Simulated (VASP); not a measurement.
The system is CuI.

```
Cu I
1.0
     0.01768    3.01465    3.01465
     3.01465    0.01768    3.01465
     3.01465    3.01465    0.01768
Cu I
1 1
Direct
  0.00069 0.00069 0.00069
  0.24931 0.24931 0.24931
```

This cell differs from its parent crystal: epitaxial 111 strain -0.5%.

Base run:

* Program: VASP 6.6.1
* Functional: PBE
* Potentials or basis: VASP PAW PBE potentials, release 64 (Cu, I)
* Cutoff: 520 eV
* k mesh: 8 × 8 × 8
* Occupations: fermi-dirac, width 0.02 eV
* Spin: no spin polarisation

Its results: band gap on the k mesh 1.21 eV; pressure 1.4 GPa.

Question: The run is repeated on the same cell with these changes: functional from PBE to r2SCAN; occupations from fermi-dirac, width 0.02 eV to gaussian, width 0.01 eV. What comes out?

Answer: Band gap on the k mesh 1.69 eV; pressure 0.2 GPa.

Caveats: spin-orbit coupling is left out, which moves the levels of the heavy elements; the PAW data sets were made with another functional, which shifts forces and pressure a little (at least some runs).

Wall time of the runs with 2 atoms in the input: PBE single point, 36 s; r2SCAN single point, 83 s. They ran on one MPI rank of Intel Xeon 6975P-C (Granite Rapids). Launch command: `mpirun -np 1 vasp_std > vasp.out`. This isn't a like-for-like benchmark. The hosts were shared with other jobs.
